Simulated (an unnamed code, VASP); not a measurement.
## One calculation of YAl3N4, two programs

File INCAR:

```
SYSTEM = YAl3N4
  ALGO = Normal
  EDIFF = 1E-7
  EDIFFG = -0.04
  ENCUT = 600
  GGA = PE
  IBRION = 2
  ISIF = 3
  ISMEAR = 0
  LASPH = .TRUE.
  LCHARG = .FALSE.
  LREAL = .FALSE.
  LWAVE = .FALSE.
  NELM = 100
  NSW = 90
  PREC = Accurate
  SIGMA = 0.1
```

Contents of KPOINTS:

```
k-points
0
G
  4 4 6
  0 0 0
```

File POSCAR:

```
YAl3N4
1.0
    3.4059072300     -4.8166802000      0.0000000000
    3.4059072300      4.8166802000      0.0000000000
    0.0000000000      0.0000000000      3.4059072300
Y Al N
1 3 4
Direct
    0.0000000000      0.0000000000      0.0000000000
    0.0000000000      0.5000000000      0.5000000000
    0.5000000000      0.0000000000      0.5000000000
    0.5000000000      0.5000000000      0.0000000000
    0.7500000000      0.2500000000      0.0000000000
    0.7500000000      0.7500000000      0.5000000000
    0.2500000000      0.2500000000      0.5000000000
    0.2500000000      0.7500000000      0.0000000000
```

Input for the unnamed code:

```yaml
crystal:
  lattice:
    - [3.40590723, -4.8166802, 0.0]
    - [3.40590723, 4.8166802, 0.0]
    - [0.0, 0.0, 3.40590723]
  atoms:
    - { symbol: "Y", position: [0.0, 0.0, 0.0] }
    - { symbol: Al, position: [0.0, 0.5, 0.5] }
    - { symbol: Al, position: [0.5, 0.0, 0.5] }
    - { symbol: Al, position: [0.5, 0.5, 0.0] }
    - { symbol: "N", position: [0.75, 0.25, 0.0] }
    - { symbol: "N", position: [0.75, 0.75, 0.5] }
    - { symbol: "N", position: [0.25, 0.25, 0.5] }
    - { symbol: "N", position: [0.25, 0.75, 0.0] }
basis:
  ecutwfc: 420
kpoints:
  mp_grid: { grid: [4, 4, 6] }
hamiltonian:
  xc: pbe
scf:
  occupations: { method: gaussian, width: 0.1 }
  lower_state_search: "off"
output:
  forces: true
  stress: true
  eigenvalues: true
relax:
  adjacent_minimum: "off"
  f_tol: 0.04
  max_steps: 70
  cell: { stress_tol: 0.4 }
```

Alike in both runs: task relaxation of cell and atoms; functional PBE; k mesh 4 × 4 × 6; occupations gaussian, width 0.1 eV; no spin polarisation.

|  | VASP | unnamed code |
| --- | --- | --- |
| version | VASP 6.6.1 | unnamed code |
| potentials or method | VASP PAW PBE potentials, release 64 (Y_sv, Al, N) | scalar-relativistic, plane waves, PAW |
| plane-wave cutoff (eV) | 600 | 420 |
| valence electrons in the cell | 40 | 40 |

The unnamed code gave:

- gap on the k mesh at the Fermi level, each at its own relaxed structure (eV): 1.75
- relaxed volume (Å³/atom): 10.15
- relaxed length of the cell vector where the two differ most in proportion (Å): 3.083

Which values does VASP return?

gap on the k mesh at the Fermi level, each at its own relaxed structure (eV): 1.75; relaxed volume (Å³/atom): 10.13; relaxed length of the cell vector where the two differ most in proportion (Å): 3.076.

Noted on VASP's run: the volume moved by over 15 %.

Run times:

- unnamed code: 47 s of wall time on 1 thread of an Intel Xeon Platinum 8259CL (Skylake/Cascade Lake), started by `dft run input.yaml --threads 1 --pin off --max-ram 2560MiB --backend cpu --events-out ev --progress --plain --runs-dir out`.

Each time is that of a single run on a shared host, so it is rough. The unnamed code's time covers its whole relaxation, of 9 steps. The unnamed code was a development build. These times show the scale of the cost.
